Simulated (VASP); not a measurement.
A run of VASP 6.6.1:

File INCAR:

```
PREC = Accurate
ENCUT = 520
EDIFF = 1E-6
ISMEAR = 0
SIGMA = 0.1
LREAL = Auto
LASPH = T
NELM = 100
ALGO = Normal
ISIF = 2
LWAVE = F
LCHARG = F
LDIPOL = T
IDIPOL = 3
DIPOL = 0.5 0.5 0.295
GGA = PE
NBANDS = 40
```

Contents of KPOINTS:

```
Automatic mesh
0
Gamma
  5 4 1
```

The input POSCAR:

```
Al8H
1.0
    5.7135165837      0.0000000000      0.0000000000
    0.0000000000      8.0801326415      0.0000000000
    0.0000000000      0.0000000000     22.2432786975
Al H
16 2
Direct
    0.2500000000      0.2500000000      0.1798296040
    0.2500000000      0.7500000000      0.1798296040
    0.7500000000      0.2500000000      0.1798296040
    0.7500000000      0.7500000000      0.1798296040
    0.0000000000      0.0000000000      0.2440458181
    0.0000000000      0.5000000000      0.2440458181
    0.5000000000      0.0000000000      0.2440458181
    0.5000000000      0.5000000000      0.2440458181
    0.2500000000      0.2500000000      0.3102598702
    0.2500000000      0.7500000000      0.3102598702
    0.7500000000      0.2500000000      0.3102598702
    0.7500000000      0.7500000000      0.3102598702
    0.0000000000      0.0000000000      0.3705963860
    0.0000000000      0.5000000000      0.3705963860
    0.5000000000      0.0000000000      0.3705963860
    0.5000000000      0.5000000000      0.3705963860
    0.7500000000     -0.0925108576      0.4483726897
    0.7500000000      0.0925108576      0.4483726897
```

Potentials or basis: VASP PAW PBE potentials, release 64 (Al, H).

Command:

```sh
$ cat potpaw_PBE.64/Al/POTCAR potpaw_PBE.64/H/POTCAR > POTCAR
$ mpirun -np 1 vasp_std > vasp.out
```

Hardware: 1 thread of AMD EPYC 9R45 96-Core Processor (Zen 5), on a shared host.

Task: How long does it take, and how much memory?

Result: Wall time 5.7 min on 1 thread of AMD EPYC 9R45 96-Core Processor (Zen 5) (shared host), peak memory 0.86 GiB. Counts: scf iterations 25, k points 9.
